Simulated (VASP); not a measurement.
# SrTiO3 (Pm-3m) in VASP: further runs

Runs on SrTiO3. Level: LDA. Tasks: single point.

All numbers are computed with VASP 6.6.1; they aren't measurements. Logs are shortened: lines on timing, memory, paths and dates and some standing lists are left out, and cuts for length are marked.

### 1 The cell of the first run

Symmetry: Pm-3m, No. 221, cubic system. Conventional cell: a = 3.855 Å, b = 3.855 Å, c = 3.855 Å, α = 90.00°, β = 90.00°, γ = 90.00°. Sr (site symmetry m-3m) has 12 O at 2.73 Å and 8 Ti at 3.34 Å within 3.6 Å. O (site symmetry 4/mmm) has 2 Ti at 1.93 Å within 2.6 Å. Within 2.6 Å of Ti (site symmetry m-3m) lie 6 O at 1.93 Å.

### 2 Single point, LDA

The input, INCAR:

```
PREC     = Accurate       # precision mode
ENCUT    = 600            # plane-wave cutoff, eV
EDIFF    = 1E-6           # SCF threshold, eV
ISMEAR   = 0              # smearing method
SIGMA    = 0.1            # smearing width, eV
LREAL    = False          # projectors in reciprocal space
LASPH    = True           # aspherical terms in the spheres
NELM     = 120            # most SCF steps
ALGO     = Normal         # electronic algorithm
ISIF     = 2              # what is computed and relaxed
LWAVE    = False          # write WAVECAR
LCHARG   = False          # write CHGCAR
GGA      = CA             # functional
NBANDS   = 28             # bands
GGA_COMPAT= False
```

The input, KPOINTS:

```
Automatic mesh
0
Gamma
  6 6 6
```

The input, POSCAR:

```
SrTiO3
1.0
    3.8547971447      0.0000000000      0.0000000000
    0.0000000000      3.8547971447      0.0000000000
    0.0000000000      0.0000000000      3.8547971447
Sr O Ti
1 3 1
Direct
    0.0000000000      0.0000000000      0.0000000000
    0.5000000000      0.5000000000      0.0000000000
    0.0000000000      0.5000000000      0.5000000000
    0.5000000000      0.0000000000      0.5000000000
    0.5000000000      0.5000000000      0.5000000000
```

Potentials or basis: VASP PAW LDA potentials, release 64 (Sr_sv, O, Ti_sv).

Command:

```
$ cat potpaw_LDA.64/Sr_sv/POTCAR potpaw_LDA.64/O/POTCAR potpaw_LDA.64/Ti_sv/POTCAR > POTCAR
$ mpirun -np 1 vasp_std > vasp.out
```

OUTCAR:

```text
PREC = Accurate
   ENCUT = 600
   EDIFF = 1E-6
   ISMEAR = 0
   LREAL = False
   LASPH = True
   NELM = 120
   ISIF = 2
   GGA = CA

 ion  position               nearest neighbor table
   1  0.000  0.000  0.000-   2 2.73   3 2.73   4 2.73   3 2.73   4 2.73   2 2.73   3 2.73   3 2.73
                             2 2.73   4 2.73   4 2.73   2 2.73   5 3.34   5 3.34   5 3.34   5 3.34
   2  0.500  0.500  0.000-   5 1.93   5 1.93   1 2.73   1 2.73   1 2.73   1 2.73
   3  0.000  0.500  0.500-   5 1.93   5 1.93   1 2.73   1 2.73   1 2.73   1 2.73
   4  0.500  0.000  0.500-   5 1.93   5 1.93   1 2.73   1 2.73   1 2.73   1 2.73
   5  0.500  0.500  0.500-   2 1.93   3 1.93   4 1.93   2 1.93   4 1.93   3 1.93   1 3.34   1 3.34
                             1 3.34   1 3.34   1 3.34   1 3.34   1 3.34   1 3.34

  LATTYP: Found a simple cubic cell.
 ALAT       =     3.8547971447

  Lattice vectors:

 A1 = (   3.8547971447,   0.0000000000,   0.0000000000)
 A2 = (   0.0000000000,   3.8547971447,   0.0000000000)
 A3 = (   0.0000000000,   0.0000000000,   3.8547971447)

Analysis of symmetry for initial positions (statically):
=====================================================================
 Subroutine PRICEL returns:
 Original cell was already a primitive cell.

 Routine SETGRP: Setting up the symmetry group for a
 simple cubic supercell.

 Subroutine GETGRP returns: Found 48 space group operations
 (whereof 48 operations were pure point group operations)
 out of a pool of 48 trial point group operations.

The static configuration has the point symmetry O_h .

Analysis of symmetry for dynamics (positions and initial velocities):
=====================================================================
 Subroutine PRICEL returns:
 Original cell was already a primitive cell.

 Routine SETGRP: Setting up the symmetry group for a
 simple cubic supercell.

 Subroutine GETGRP returns: Found 48 space group operations
 (whereof 48 operations were pure point group operations)
 out of a pool of 48 trial point group operations.

The dynamic configuration has the point symmetry O_h .

 Subroutine INISYM returns: Found 48 space group operations
 (whereof 48 operations are pure point group operations),
 and found     1 'primitive' translations

----------------------------------------------------------------------------------------

                                     Primitive cell

  volume of cell :      57.2802

  direct lattice vectors                    reciprocal lattice vectors
     3.854797145  0.000000000  0.000000000     0.259417023  0.000000000  0.000000000
     0.000000000  3.854797145  0.000000000     0.000000000  0.259417023  0.000000000
     0.000000000  0.000000000  3.854797145     0.000000000  0.000000000  0.259417023

  length of vectors
     3.854797145  3.854797145  3.854797145     0.259417023  0.259417023  0.259417023

  position of ions in fractional coordinates (direct lattice)
     0.000000000  0.000000000  0.000000000
     0.500000000  0.500000000  0.000000000
     0.000000000  0.500000000  0.500000000
     0.500000000  0.000000000  0.500000000
     0.500000000  0.500000000  0.500000000

  ion indices of the primitive-cell ions
   primitive index   ion index
                 1           1
                 2           2
                 3           3
                 4           4
                 5           5

----------------------------------------------------------------------------------------

 KPOINTS: Automatic mesh

Automatic generation of k-mesh.
 Grid dimensions read from file:
 generate k-points for:    6    6    6

 Generating k-lattice:

  Cartesian coordinates                     Fractional coordinates (reciprocal lattice)
     0.043236171  0.000000000  0.000000000     0.166666667  0.000000000  0.000000000
     0.000000000  0.043236171  0.000000000     0.000000000  0.166666667  0.000000000
     0.000000000  0.000000000  0.043236171     0.000000000  0.000000000  0.166666667

  Length of vectors
     0.043236171  0.043236171  0.043236171

  Shift w.r.t. Gamma in fractional coordinates (k-lattice)
     0.000000000  0.000000000  0.000000000

 Subroutine IBZKPT returns following result:
 ===========================================

 Found     20 irreducible k-points:

 Following reciprocal coordinates:
            Coordinates               Weight
  0.000000  0.000000  0.000000      1.000000
  0.166667  0.000000  0.000000      6.000000
  0.333333  0.000000  0.000000      6.000000
  0.500000  0.000000  0.000000      3.000000
  0.166667  0.166667  0.000000     12.000000
  0.333333  0.166667  0.000000     24.000000
[... 12 lines left out ...]
  0.500000  0.500000  0.333333      6.000000
  0.500000  0.500000  0.500000      1.000000
   k-points           NKPTS =     20   k-points in BZ     NKDIM =     20   number of bands    NBANDS=     28
   number of dos      NEDOS =    301   number of ions     NIONS =      5
   total plane-waves  NPLWV =  32768
   dimension x,y,z NGX =    32 NGY =   32 NGZ =   32
   dimension x,y,z NGXF=    64 NGYF=   64 NGZF=   64
   ions per type =               1   3   1
   NGX,Y,Z   is equivalent  to a cutoff of  13.80, 13.80, 13.80 a.u.
   NGXF,Y,Z  is equivalent  to a cutoff of  27.60, 27.60, 27.60 a.u.
 SYSTEM =  unknown system
   PREC   = accura    normal or accurate (medium, high low for compatibility)
   ISTART =      0    job   : 0-new  1-cont  2-samecut
   ICHARG =      2    charge: 1-file 2-atom 10-const
   ISPIN  =      1    spin polarized calculation?
   LNONCOLLINEAR =      F non collinear calculations
   LSORBIT =      F    spin-orbit coupling
   LASPH  =      T    aspherical Exc in radial PAW
   ENCUT  =  600.0 eV  44.10 Ry    6.64 a.u.   7.70  7.70  7.70*2*pi/ulx,y,z
   NELM   =    120;   NELMIN=  2; NELMDL= -5     # of ELM steps
   EDIFF  = 0.1E-05   stopping-criterion for ELM
   LREAL  =      F    real-space projection
   EDIFFG = 0.1E-04   stopping-criterion for IOM
   NSW    =      0    number of steps for IOM
   IBRION =     -1    ionic relax: 0-MD 1-quasi-New 2-CG
   NFREE  =      0    steps in history (QN), initial steepest desc. (CG)
   ISIF   =      2    stress and relaxation
   ISYM   =      2    0-nonsym 1-usesym 2-fastsym
   POTIM  = 0.5000    time-step for ionic-motion
   TEBEG  =    0.0;   TEEND  =   0.0 temperature during run
   PSTRESS=    0.0 pullay stress
   NELECT =      40.0000    total number of electrons
   NUPDOWN=      -1.0000    fix difference up-down
   EMIN   =  10.00;   EMAX   =-10.00  energy-range for DOS
   EFERMI =   0.00;   METHOD = LEGACY
   ISMEAR =     0;   SIGMA  =   0.10  broadening in eV -4-tet -1-fermi 0-gaus
   EFERMI_NEDOS =   21; number of points for ismear=-14 and -15
   IALGO  =     38    algorithm
   IMIX   =      4    mixing-type and parameters
     AMIX     =   0.40;   BMIX     =  1.00
     AMIX_MAG =   1.60;   BMIX_MAG =  1.00
  volume/ion in A,a.u.               =      11.46        77.31
  Fermi-wavevector in a.u.,A,eV,Ry     =   1.452424  2.744683 28.701957  2.109534
  Thomas-Fermi vector in A             =   2.569807
   LORBIT       =      0    0 simple, 1 ext, 2 COOP (PROOUT), +10 PAW based schemes
   GGA     = CA    functional components
   LHFCALC =     F    Hartree Fock is set to
   AEXX    =    0.0000 exact exchange contribution
   IVDW    =     0    specifies the selected vdW correction
   LEPSILON=     F    determine dielectric tensor
   LRPA    =     F    only Hartree local field effects (RPA)
 non-spin polarized calculation
 Gauss-broadening in eV      SIGMA  =   0.10
  energy-cutoff  :      600.00
  volume of cell :       57.28
 maximum number of plane-waves:      1936
 NGX is ok and might be reduce to    32
   NGX = 15   NGY = 15   NGZ = 15

 number of electron      39.9999998 magnetization

 Free energy of the ion-electron system (eV)
  ---------------------------------------------------
  ext. energy  EPLUGINS =         0.00000000
  ---------------------------------------------------
  free energy    TOTEN  =       -44.18291092 eV

  energy without entropy =      -44.18291092  energy(sigma->0) =      -44.18291092

 E-fermi :   4.7920     XC(G=0): -11.9985

 val. band max:        4.2048814052   @ k =   0.5000   0.5000   0.5000
 cond. band min:       6.0199544490   @ k =   0.0000   0.0000   0.0000
 fundamental gap:      1.8150730438
 Fermi energy:         4.7919507572

 k-point     1 :       0.0000    0.0000    0.0000
  band No.  band energies     occupation
      1     -51.3655      2.00000
      2     -28.1761      2.00000
      3     -28.0460      2.00000
      4     -28.0460      2.00000
      5     -28.0460      2.00000
      6     -13.0682      2.00000
[... 20 lines left out ...]
     27       9.4728      0.00000
     28      10.5486      0.00000

 k-point     2 :       0.1667    0.0000    0.0000
  band No.  band energies     occupation
      1     -51.3650      2.00000
      2     -28.2052      2.00000
      3     -28.0450      2.00000
      4     -28.0450      2.00000
      5     -28.0311      2.00000
      6     -13.1022      2.00000
[... 20 lines left out ...]
     27       9.9709      0.00000
     28      11.2125      0.00000

 k-point     3 :       0.3333    0.0000    0.0000
  band No.  band energies     occupation
      1     -51.3639      2.00000
      2     -28.2564      2.00000
      3     -28.0431      2.00000
      4     -28.0431      2.00000
      5     -28.0078      2.00000
      6     -13.2693      2.00000
[... 20 lines left out ...]
     27      11.0657      0.00000
     28      12.3643      0.00000

 k-point     4 :       0.5000    0.0000    0.0000
  band No.  band energies     occupation
      1     -51.3634      2.00000
      2     -28.2804      2.00000
      3     -28.0421      2.00000
      4     -28.0421      2.00000
      5     -27.9976      2.00000
      6     -13.3711      2.00000
[... 454 lines left out ...]
     27      12.2833      0.00000
     28      12.7433      0.00000

 k-point    19 :       0.5000    0.5000    0.3333
  band No.  band energies     occupation
      1     -51.3599      2.00000
      2     -28.1274      2.00000
      3     -28.1274      2.00000
      4     -28.1044      2.00000
      5     -28.1032      2.00000
      6     -11.7859      2.00000
[... 20 lines left out ...]
     27      12.4457      0.00000
     28      13.0542      0.00000

 k-point    20 :       0.5000    0.5000    0.5000
  band No.  band energies     occupation
      1     -51.3594      2.00000
      2     -28.1261      2.00000
      3     -28.1261      2.00000
      4     -28.1261      2.00000
      5     -28.0973      2.00000
      6     -11.5648      2.00000
[... 20 lines left out ...]
     27      13.0544      0.00000
     28      13.0544      0.00000

------------------------ aborting loop because EDIFF is reached ----------------------------------------

  FORCE on cell =-STRESS in cart. coord.  units (eV):
  Direction    XX          YY          ZZ          XY          YZ          ZX
  --------------------------------------------------------------------------------------
  -------------------------------------------------------------------------------------
  Total        0.2796642      0.2796642      0.2796642     -0.0000000      0.0000000     -0.0000000
  in kB        7.8224524      7.8224524      7.8224524     -0.0000000      0.0000000     -0.0000000
  external PRESSURE =       7.8224524 kB  Pullay stress =       0.0000000 kB

 VOLUME and BASIS-vectors are now :
 -----------------------------------------------------------------------------
  energy-cutoff  :      600.00
  volume of cell :       57.28
      direct lattice vectors                 reciprocal lattice vectors
     3.854797145  0.000000000  0.000000000     0.259417023  0.000000000  0.000000000
     0.000000000  3.854797145  0.000000000     0.000000000  0.259417023  0.000000000
     0.000000000  0.000000000  3.854797145     0.000000000  0.000000000  0.259417023

 POSITION                                       TOTAL-FORCE (eV/Angst)
 -----------------------------------------------------------------------------------
      0.00000      0.00000      0.00000         0.000000      0.000000      0.000000
      1.92740      1.92740      0.00000         0.000000      0.000000      0.000000
      0.00000      1.92740      1.92740         0.000000      0.000000      0.000000
      1.92740      0.00000      1.92740         0.000000      0.000000      0.000000
      1.92740      1.92740      1.92740         0.000000      0.000000      0.000000
 -----------------------------------------------------------------------------------
    total drift:                                0.000000     -0.000000     -0.000000

  FREE ENERGIE OF THE ION-ELECTRON SYSTEM (eV)
  ---------------------------------------------------
  free  energy   TOTEN  =       -44.1829109202 eV

  energy  without entropy=      -44.1829109202  energy(sigma->0) =      -44.18291092
```

Wall time 27 s (1 thread of Intel Xeon 8481C, shared host); peak memory 0.18 GiB.

What came out:

```yaml
Free_energy: -44.1829 eV
Pressure: 0.8 GPa
Band_gap_on_the_k_mesh: 1.82 eV (least direct gap 2.15 eV)
```

A k mesh can miss the band edges.

### 3 Single point, LDA

The input, INCAR:

```
PREC = Accurate
ENCUT = 600
EDIFF = 1E-6
ISMEAR = 0
SIGMA = 0.02
LREAL = False
LASPH = True
NELM = 120
ALGO = Normal
ISIF = 2
LWAVE = False
LCHARG = True
GGA = CA
LELF = True
LVHAR = True
NBANDS = 28
GGA_COMPAT = False
```

The input, KPOINTS:

```
regular mesh
0
Gamma
  8 8 8
```

POSCAR is that of step 2.

Potentials or basis: VASP PAW LDA potentials, release 64 (Sr_sv, O, Ti_sv).

Command:

```
$ cat potpaw_LDA.64/Sr_sv/POTCAR potpaw_LDA.64/O/POTCAR potpaw_LDA.64/Ti_sv/POTCAR > POTCAR
$ mpirun -np 1 vasp_std > vasp.out
```

OUTCAR:

```text
PREC = Accurate
   ENCUT = 600
   EDIFF = 1E-6
   ISMEAR = 0
   LREAL = False
   LASPH = True
   NELM = 120
   ISIF = 2
   GGA = CA

 ion  position               nearest neighbor table
   1  0.000  0.000  0.000-   2 2.73   3 2.73   4 2.73   3 2.73   4 2.73   2 2.73   3 2.73   3 2.73
                             2 2.73   4 2.73   4 2.73   2 2.73   5 3.34   5 3.34   5 3.34   5 3.34
   2  0.500  0.500  0.000-   5 1.93   5 1.93   1 2.73   1 2.73   1 2.73   1 2.73
   3  0.000  0.500  0.500-   5 1.93   5 1.93   1 2.73   1 2.73   1 2.73   1 2.73
   4  0.500  0.000  0.500-   5 1.93   5 1.93   1 2.73   1 2.73   1 2.73   1 2.73
   5  0.500  0.500  0.500-   2 1.93   3 1.93   4 1.93   2 1.93   4 1.93   3 1.93   1 3.34   1 3.34
[... 951 lines left out ...]
  Total        0.2810554      0.2810554      0.2810554     -0.0000000      0.0000000     -0.0000000
  in kB        7.8613653      7.8613653      7.8613653     -0.0000000      0.0000000     -0.0000000
  external PRESSURE =       7.8613653 kB  Pullay stress =       0.0000000 kB

 VOLUME and BASIS-vectors are now :
 -----------------------------------------------------------------------------
  energy-cutoff  :      600.00
  volume of cell :       57.28
      direct lattice vectors                 reciprocal lattice vectors
     3.854797145  0.000000000  0.000000000     0.259417023  0.000000000  0.000000000
     0.000000000  3.854797145  0.000000000     0.000000000  0.259417023  0.000000000
     0.000000000  0.000000000  3.854797145     0.000000000  0.000000000  0.259417023

 POSITION                                       TOTAL-FORCE (eV/Angst)
 -----------------------------------------------------------------------------------
      0.00000      0.00000      0.00000         0.000000      0.000000      0.000000
      1.92740      1.92740      0.00000         0.000000      0.000000      0.000000
      0.00000      1.92740      1.92740         0.000000      0.000000      0.000000
      1.92740      0.00000      1.92740         0.000000      0.000000      0.000000
      1.92740      1.92740      1.92740         0.000000      0.000000      0.000000
 -----------------------------------------------------------------------------------
    total drift:                                0.000000     -0.000000     -0.000000

  FREE ENERGIE OF THE ION-ELECTRON SYSTEM (eV)
  ---------------------------------------------------
  free  energy   TOTEN  =       -44.1835281392 eV

  energy  without entropy=      -44.1835281392  energy(sigma->0) =      -44.18352814
```

stdout:

```text
POSCAR found type information on POSCAR SrO Ti
 POSCAR found :  3 types and       5 ions
 scaLAPACK will be used
 LDA part: xc-table for (Slater(with rela. corr.)+CA(PZ))
 , standard interpolation
 POSCAR, INCAR and KPOINTS ok, starting setup
 FFT: planning ... GRIDC
 FFT: planning ... GRID_SOFT
 FFT: planning ... GRID
 WAVECAR not read
 entering main loop
```

Run time: 40 s. Hardware: 1 thread of Intel Xeon 8481C, shared host; peak memory 0.2 GiB.

What came out:

```yaml
Free_energy: -44.1835 eV
Pressure: 0.8 GPa
Band_gap_on_the_k_mesh: 1.82 eV (least direct gap 2.15 eV)
```

Levels at points of the mesh, in eV from the valence-band top:
| k point | band 17 | band 18 | band 19 | band 20 | band 21 | band 22 | band 23 | band 24 |
| --- | --- | --- | --- | --- | --- | --- | --- | --- |
| (0.00, 0.00, 0.00) | -1.26 | -0.33 | -0.33 | -0.33 | 1.82 | 1.82 | 1.82 | 4.60 |
| (0.50, 0.00, 0.00) | -2.50 | -2.17 | -0.73 | -0.73 | 2.01 | 3.94 | 3.94 | 4.65 |
| (0.50, 0.50, 0.00) | -1.71 | -1.62 | -1.62 | -0.10 | 3.95 | 3.95 | 4.41 | 5.67 |
| (0.50, 0.50, 0.50) | -3.89 | 0.00 | 0.00 | 0.00 | 4.68 | 4.68 | 4.68 | 7.00 |

A k mesh can miss the band edges.
